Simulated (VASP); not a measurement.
A run of VASP 6.6.1:

File INCAR:

```
ALGO = Normal
EDIFF = 1E-6
ENCUT = 600
GGA = PE
GGA_COMPAT = False
ISIF = 2
ISMEAR = -1
ISPIN = 2
LASPH = True
LCHARG = True
LELF = True
LMAXMIX = 4
LORBIT = 11
LREAL = False
LVHAR = True
LWAVE = False
MAGMOM = 1.8 0 0
NBANDS = 20
NELM = 200
PREC = Accurate
SIGMA = 0.1
```

File KPOINTS:

```
k-points
0
Gamma
  7 7 7
```

Contents of POSCAR:

```
CoSi2
1.0
    0.0000000000      2.6780000000      2.6780000000
    2.6780000000      0.0000000000      2.6780000000
    2.6780000000      2.6780000000      0.0000000000
Co Si
1 2
Direct
    0.0000000000      0.0000000000      0.0000000000
    0.2500000000      0.2500000000      0.2500000000
    0.7500000000      0.7500000000      0.7500000000
```

Potentials or basis: VASP PAW PBE potentials, release 64 (Co, Si).

Launch:

```bash
$ cat potpaw_PBE.64/Co/POTCAR potpaw_PBE.64/Si/POTCAR > POTCAR
$ mpirun -np 1 vasp_std > vasp.out
```

Hardware: 1 thread of Intel Xeon 8481C, with other jobs on the host.

How long does it take, and how much memory?

It took 55 s on 1 thread of Intel Xeon 8481C, with other jobs on the host, peak memory 0.2 GiB. Counts: scf iterations 14, k points 20.
